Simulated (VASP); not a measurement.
La2O3: single point with PBE+D3(BJ)

The system is La2O3.

```
CELL_PARAMETERS angstrom
3.92276 0.00000 0.00000
-1.96138 3.39721 0.00000
0.00000 0.00000 6.10063
ATOMIC_POSITIONS crystal
La 0.33333 0.66667 0.24574
La 0.66667 0.33333 0.75426
O 0.00000 0.00000 0.00000
O 0.33333 0.66667 0.64613
O 0.66667 0.33333 0.35387
```

```
Program             : VASP 6.6.1
Task                : single point
Functional          : PBE
Dispersion          : D3(BJ)
Potentials or basis : VASP PAW PBE potentials, release 64 (La, O)
Cutoff              : 600 eV
k mesh              : 9 × 9 × 4
Occupations         : gaussian, width 0.02 eV
Spin                : no spin polarisation
```

```json
{
  "Pressure": "-0.5 GPa",
  "Largest force": "0.017 eV/Å",
  "Band gap on the k mesh": "3.89 eV (least direct gap 3.98 eV)",
  "Dispersion energy per atom": "-0.260 eV"
}
```

Forces in eV/Å, atoms in the order of the input:
```
La   0.000  0.000  0.017
La   0.000  0.000 -0.017
O    0.000  0.000  0.000
O    0.000  0.000  0.005
O    0.000  0.000 -0.005
```

Stress tensor (GPa, compression positive):
```
-0.48  0.00  0.00
 0.00 -0.48  0.00
 0.00  0.00 -0.40
```

Levels at points of the mesh, in eV from the valence-band top:
```tsv
k point	band 18	band 19	band 20	band 21	band 22	band 23
(0.00, 0.00, 0.00)	-0.37	-0.37	-0.10	4.36	4.62	4.62
(0.00, 0.00, 0.50)	-0.78	-0.28	-0.28	4.74	4.75	4.75
```

Wall time 120 s on 1 thread of Intel Xeon 8481C, with other jobs on the host, peak memory 0.3 GiB.

Caveat: spin-orbit coupling is left out, which moves the levels of the heavy elements. A k mesh can miss the band edges.
